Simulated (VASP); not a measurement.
# LiPr3N2 (P-3m1) in VASP: single point with PBE

Aim: the single point of LiPr3N2 with PBE.

All numbers are computed with VASP 6.6.1; they aren't measurements. Logs are shortened: lines on timing, memory, paths and dates and some standing lists are left out, and cuts for length are marked.

### Step 1. The cell of the first run

The structure is trigonal, space group P-3m1 (No. 164). The conventional cell has a = 3.685 Å, b = 3.685 Å, c = 12.324 Å, α = 90.00°, β = 90.00°, γ = 120.00°. Within 4.8 Å of Li (site symmetry -3m) lie 6 Li at 3.69 Å and 6 Pr at 3.92 Å. Within 3.3 Å of Pr (site symmetry 3m) lie 3 N at 2.47 Å. Pr (site symmetry -3m) has 6 N at 2.67 Å and 12 Pr at 3.57 to 3.69 Å within 3.7 Å. Within 3.3 Å of N (site symmetry 3m) lie 6 Pr at 2.47 to 2.67 Å.

### Step 2. Single point, PBE (24.15 Å³/atom)

Input file INCAR:

```
PREC = Accurate
ENCUT = 750
EDIFF = 1E-6
ISMEAR = 0
SIGMA = 0.1
LREAL = F
LASPH = T
NELM = 200
ALGO = Normal
ISIF = 2
LWAVE = F
LCHARG = F
GGA = PE
NBANDS = 32
GGA_COMPAT = F
LMAXMIX = 6
```

Input file KPOINTS:

```
regular mesh
0
Gamma
  12 12 4
```

Input file POSCAR:

```
LiPr3N2
1.0
    3.6850330547      0.0000000000      0.0000000000
   -1.8425165274      3.1913322392      0.0000000000
    0.0000000000      0.0000000000     12.3235346635
Li Pr N
1 3 2
Direct
    0.0000000000      0.0000000000      0.0000000000
    0.3333333333      0.6666666667      0.2669052820
    0.6666666667      0.3333333333      0.7330947180
    0.0000000000      0.0000000000      0.5000000000
    0.3333333333      0.6666666667      0.6310203967
    0.6666666667      0.3333333333      0.3689796033
```

Potentials or basis: VASP PAW PBE potentials, release 64 (Li_sv, Pr_3, N), 4f in core.

Launch:

```sh
> cat potpaw_PBE.64/Li_sv/POTCAR potpaw_PBE.64/Pr_3/POTCAR potpaw_PBE.64/N/POTCAR > POTCAR
> mpirun -np 1 vasp_std > vasp.out
```

OUTCAR:

```text
PREC = Accurate
   ENCUT = 750
   EDIFF = 1E-6
   ISMEAR = 0
   LREAL = F
   LASPH = T
   NELM = 200
   ISIF = 2
   GGA = PE

 ion  position               nearest neighbor table
   1  0.000  0.000  0.000-
   2  0.333  0.667  0.267-   6 2.47   6 2.47   6 2.47   4 3.57   4 3.57   4 3.57
   3  0.667  0.333  0.733-   5 2.47   5 2.47   5 2.47   4 3.57   4 3.57   4 3.57
   4  0.000  0.000  0.500-   5 2.67   6 2.67   6 2.67   5 2.67   6 2.67   5 2.67   2 3.57   3 3.57
                             2 3.57   3 3.57   3 3.57   2 3.57
   5  0.333  0.667  0.631-   3 2.47   3 2.47   3 2.47   4 2.67   4 2.67   4 2.67
   6  0.667  0.333  0.369-   2 2.47   2 2.47   2 2.47   4 2.67   4 2.67   4 2.67

  LATTYP: Found a hexagonal cell.
 ALAT       =     3.6850330547
 C/A-ratio  =     3.3442127874

  Lattice vectors:

 A1 = (   3.6850330547,   0.0000000000,   0.0000000000)
 A2 = (  -1.8425165274,   3.1913322392,   0.0000000000)
 A3 = (   0.0000000000,   0.0000000000,  12.3235346635)

Analysis of symmetry for initial positions (statically):
=====================================================================
 Subroutine PRICEL returns:
 Original cell was already a primitive cell.

 Routine SETGRP: Setting up the symmetry group for a
 hexagonal supercell.

 Subroutine GETGRP returns: Found 12 space group operations
 (whereof 12 operations were pure point group operations)
 out of a pool of 24 trial point group operations.

The static configuration has the point symmetry D_3d.

Analysis of symmetry for dynamics (positions and initial velocities):
=====================================================================
 Subroutine PRICEL returns:
 Original cell was already a primitive cell.

 Routine SETGRP: Setting up the symmetry group for a
 hexagonal supercell.

 Subroutine GETGRP returns: Found 12 space group operations
 (whereof 12 operations were pure point group operations)
 out of a pool of 24 trial point group operations.

The dynamic configuration has the point symmetry D_3d.

 Subroutine INISYM returns: Found 12 space group operations
 (whereof 12 operations are pure point group operations),
 and found     1 'primitive' translations

----------------------------------------------------------------------------------------

                                     Primitive cell

  volume of cell :     144.9268

  direct lattice vectors                    reciprocal lattice vectors
     3.685033055  0.000000000  0.000000000     0.271367986  0.156674380  0.000000000
    -1.842516527  3.191332239  0.000000000     0.000000000  0.313348760  0.000000000
     0.000000000  0.000000000 12.323534664     0.000000000  0.000000000  0.081145550

  length of vectors
     3.685033055  3.685033055 12.323534664     0.313348760  0.313348760  0.081145550

  position of ions in fractional coordinates (direct lattice)
     0.000000000  0.000000000  0.000000000
     0.333333333  0.666666667  0.266905282
     0.666666667  0.333333333  0.733094718
     0.000000000  0.000000000  0.500000000
     0.333333333  0.666666667  0.631020397
     0.666666667  0.333333333  0.368979603

  ion indices of the primitive-cell ions
   primitive index   ion index
                 1           1
                 2           2
                 3           3
                 4           4
                 5           5
                 6           6

----------------------------------------------------------------------------------------

 KPOINTS: regular mesh

Automatic generation of k-mesh.
 Grid dimensions read from file:
 generate k-points for:   12   12    4

 Generating k-lattice:

  Cartesian coordinates                     Fractional coordinates (reciprocal lattice)
     0.022613999  0.013056198  0.000000000     0.083333333 -0.000000000  0.000000000
     0.000000000  0.026112397  0.000000000     0.000000000  0.083333333  0.000000000
     0.000000000  0.000000000  0.020286388     0.000000000  0.000000000  0.250000000

  Length of vectors
     0.026112397  0.026112397  0.020286388

  Shift w.r.t. Gamma in fractional coordinates (k-lattice)
     0.000000000  0.000000000  0.000000000

 Subroutine IBZKPT returns following result:
 ===========================================

 Found     69 irreducible k-points:

 Following reciprocal coordinates:
            Coordinates               Weight
  0.000000  0.000000  0.000000      1.000000
  0.083333  0.000000  0.000000      6.000000
  0.166667  0.000000  0.000000      6.000000
  0.250000  0.000000  0.000000      6.000000
  0.333333  0.000000  0.000000      6.000000
  0.416667  0.000000  0.000000      6.000000
[... 16 lines left out ...]
  0.166667  0.000000  0.250000      6.000000
  0.000000  0.166667  0.250000      6.000000
 [... further k-points ...]
   k-points           NKPTS =     69   k-points in BZ     NKDIM =     69   number of bands    NBANDS=     32
   number of dos      NEDOS =    301   number of ions     NIONS =      6
   total plane-waves  NPLWV = 145152
   dimension x,y,z NGX =    36 NGY =   36 NGZ =  112
   dimension x,y,z NGXF=    72 NGYF=   72 NGZF=  224
   ions per type =               1   3   2
   NGX,Y,Z   is equivalent  to a cutoff of  16.24, 16.24, 15.11 a.u.
   NGXF,Y,Z  is equivalent  to a cutoff of  32.48, 32.48, 30.22 a.u.
 SYSTEM =  unknown system
   PREC   = accura    normal or accurate (medium, high low for compatibility)
   ISTART =      0    job   : 0-new  1-cont  2-samecut
   ICHARG =      2    charge: 1-file 2-atom 10-const
   ISPIN  =      1    spin polarized calculation?
   LNONCOLLINEAR =      F non collinear calculations
   LSORBIT =      F    spin-orbit coupling
   LASPH  =      T    aspherical Exc in radial PAW
   ENCUT  =  750.0 eV  55.12 Ry    7.42 a.u.   8.23  8.23 27.52*2*pi/ulx,y,z
   NELM   =    200;   NELMIN=  2; NELMDL= -5     # of ELM steps
   EDIFF  = 0.1E-05   stopping-criterion for ELM
   LREAL  =      F    real-space projection
   EDIFFG = 0.1E-04   stopping-criterion for IOM
   NSW    =      0    number of steps for IOM
   IBRION =     -1    ionic relax: 0-MD 1-quasi-New 2-CG
   NFREE  =      0    steps in history (QN), initial steepest desc. (CG)
   ISIF   =      2    stress and relaxation
   ISYM   =      2    0-nonsym 1-usesym 2-fastsym
   POTIM  = 0.5000    time-step for ionic-motion
   TEBEG  =    0.0;   TEEND  =   0.0 temperature during run
   PSTRESS=    0.0 pullay stress
   NELECT =      46.0000    total number of electrons
   NUPDOWN=      -1.0000    fix difference up-down
   EMIN   =  10.00;   EMAX   =-10.00  energy-range for DOS
   EFERMI =   0.00;   METHOD = LEGACY
   ISMEAR =     0;   SIGMA  =   0.10  broadening in eV -4-tet -1-fermi 0-gaus
   EFERMI_NEDOS =   21; number of points for ismear=-14 and -15
   IALGO  =     38    algorithm
   IMIX   =      4    mixing-type and parameters
     AMIX     =   0.40;   BMIX     =  1.00
     AMIX_MAG =   1.60;   BMIX_MAG =  1.00
  volume/ion in A,a.u.               =      24.15       163.00
  Fermi-wavevector in a.u.,A,eV,Ry     =   1.116721  2.110296 16.967349  1.247065
  Thomas-Fermi vector in A             =   2.253337
   LORBIT       =      0    0 simple, 1 ext, 2 COOP (PROOUT), +10 PAW based schemes
   GGA     = PE    functional components
   LHFCALC =     F    Hartree Fock is set to
   AEXX    =    0.0000 exact exchange contribution
   IVDW    =     0    specifies the selected vdW correction
   LEPSILON=     F    determine dielectric tensor
   LRPA    =     F    only Hartree local field effects (RPA)
 non-spin polarized calculation
 Gauss-broadening in eV      SIGMA  =   0.10
  energy-cutoff  :      750.00
  volume of cell :      144.93
 maximum number of plane-waves:      6782
 NGX is ok and might be reduce to    36
   NGX = 17   NGY = 17   NGZ = 55

 number of electron      45.9999998 magnetization

 Free energy of the ion-electron system (eV)
  ---------------------------------------------------
  ext. energy  EPLUGINS =         0.00000000
  ---------------------------------------------------
  free energy    TOTEN  =       -37.72018899 eV

  energy without entropy =      -37.69811709  energy(sigma->0) =      -37.70915304

 E-fermi :   3.2942     XC(G=0):  -9.2072

 val. band max:        3.2926675925   @ k =  -0.0833   0.2500   0.2500
 cond. band min:       3.2998214763   @ k =   0.3333   0.0000   0.2500
 fundamental gap:      0.0071538838
 Fermi energy:         3.2942051159

 k-point     1 :       0.0000    0.0000    0.0000
  band No.  band energies     occupation
      1     -43.6639      2.00000
      2     -33.2163      2.00000
      3     -33.2057      2.00000
      4     -32.6100      2.00000
      5     -16.0144      2.00000
      6     -15.5351      2.00000
[... 24 lines left out ...]
     31       6.6150      0.00000
     32       6.6474      0.00000

 k-point     2 :       0.0833    0.0000    0.0000
  band No.  band energies     occupation
      1     -43.6638      2.00000
      2     -33.2084      2.00000
      3     -33.1985      2.00000
      4     -32.6036      2.00000
      5     -15.9891      2.00000
      6     -15.5346      2.00000
[... 24 lines left out ...]
     31       6.5110      0.00000
     32       6.7450      0.00000

 k-point     3 :       0.1667    0.0000    0.0000
  band No.  band energies     occupation
      1     -43.6636      2.00000
      2     -33.1868      2.00000
      3     -33.1785      2.00000
      4     -32.5859      2.00000
      5     -15.9259      2.00000
      6     -15.5506      2.00000
[... 24 lines left out ...]
     31       6.1977      0.00000
     32       6.5236      0.00000

 k-point     4 :       0.2500    0.0000    0.0000
  band No.  band energies     occupation
      1     -43.6633      2.00000
      2     -33.1570      2.00000
      3     -33.1511      2.00000
      4     -32.5616      2.00000
      5     -15.8816      2.00000
      6     -15.6431      2.00000
[... 654 lines left out ...]
     31       6.4104      0.00000
     32       6.7900      0.00000

 k-point    23 :       0.1667    0.0000    0.2500
  band No.  band energies     occupation
      1     -43.6636      2.00000
      2     -33.1868      2.00000
      3     -33.1785      2.00000
      4     -32.5859      2.00000
      5     -15.9259      2.00000
      6     -15.5505      2.00000
[... 24 lines left out ...]
     31       6.4608      0.00000
     32       6.5720      0.00000

 k-point    24 :       0.0000    0.1667    0.2500
  band No.  band energies     occupation
      1     -43.6636      2.00000
      2     -33.1868      2.00000
      3     -33.1785      2.00000
      4     -32.5859      2.00000
      5     -15.9259      2.00000
      6     -15.5505      2.00000
[... 24 lines left out ...]
     31       6.4328      0.00000
     32       6.5228      0.00000

 [... further k-points ...]

------------------------ aborting loop because EDIFF is reached ----------------------------------------

  FORCE on cell =-STRESS in cart. coord.  units (eV):
  Direction    XX          YY          ZZ          XY          YZ          ZX
  --------------------------------------------------------------------------------------
  -------------------------------------------------------------------------------------
  Total       -0.9911637     -0.9911637     -0.9622107      0.0000000      0.0000000      0.0000000
  in kB      -10.9573939    -10.9573939    -10.6373166      0.0000000      0.0000000      0.0000000
  external PRESSURE =     -10.8507014 kB  Pullay stress =       0.0000000 kB

 VOLUME and BASIS-vectors are now :
 -----------------------------------------------------------------------------
  energy-cutoff  :      750.00
  volume of cell :      144.93
      direct lattice vectors                 reciprocal lattice vectors
     3.685033055  0.000000000  0.000000000     0.271367986  0.156674380  0.000000000
    -1.842516527  3.191332239  0.000000000     0.000000000  0.313348760  0.000000000
     0.000000000  0.000000000 12.323534664     0.000000000  0.000000000  0.081145550

 POSITION                                       TOTAL-FORCE (eV/Angst)
 -----------------------------------------------------------------------------------
      0.00000      0.00000      0.00000        -0.000000      0.000000      0.000000
     -0.00000      2.12755      3.28922         0.000000     -0.000000      0.005646
      1.84252      1.06378      9.03432        -0.000000      0.000000     -0.005646
      0.00000      0.00000      6.16177        -0.000000      0.000000      0.000000
     -0.00000      2.12755      7.77640        -0.000000     -0.000000      0.010372
      1.84252      1.06378      4.54713         0.000000      0.000000     -0.010372
 -----------------------------------------------------------------------------------
    total drift:                                0.000000     -0.000000     -0.000000

  FREE ENERGIE OF THE ION-ELECTRON SYSTEM (eV)
  ---------------------------------------------------
  free  energy   TOTEN  =       -37.7201889949 eV

  energy  without entropy=      -37.6981170928  energy(sigma->0) =      -37.70915304
```

It took 5.9 min on 1 thread of Intel Xeon 6975P-C (Granite Rapids), shared host; peak memory 0.69 GiB.

Results:

```
Free energy            : -37.7202 eV
Pressure               : -1.1 GPa
Largest force          : 0.010 eV/Å
Band gap on the k mesh : zero (bands 23 and 24 overlap by 0.69 eV)
```

Forces on the atoms (eV/Å):
```
Li   0.000  0.000  0.000
Pr   0.000  0.000  0.006
Pr   0.000  0.000 -0.006
Pr   0.000  0.000  0.000
N    0.000  0.000  0.010
N    0.000  0.000 -0.010
```

Levels at points of the mesh, in eV from the Fermi level:
| k point | band 19 | band 20 | band 21 | band 22 | band 23 | band 24 | band 25 | band 26 | band 27 | band 28 |
| --- | --- | --- | --- | --- | --- | --- | --- | --- | --- | --- |
| (0.00, 0.00, 0.00) | -3.44 | -2.85 | -2.85 | -2.37 | -0.83 | 0.65 | 1.37 | 1.37 | 1.53 | 1.80 |
| (0.50, 0.00, 0.00) | -3.22 | -2.47 | -2.38 | -1.30 | 0.14 | 0.19 | 0.66 | 1.01 | 1.91 | 2.88 |
| (0.00, 0.00, 0.50) | -3.48 | -2.85 | -2.85 | -2.21 | -1.15 | 1.06 | 1.37 | 1.37 | 1.54 | 1.83 |
| (0.50, 0.00, 0.50) | -3.21 | -2.47 | -2.37 | -1.28 | 0.10 | 0.15 | 0.66 | 1.01 | 2.11 | 2.69 |

Caveat: spin-orbit coupling is left out, which moves the levels of the heavy elements; the 4f electrons are frozen in the core, so they carry no moment and show no levels; the run has no spin polarisation. With open d or f shells a metallic result of PBE can be an artefact of self-interaction; +U or a hybrid may open a gap.
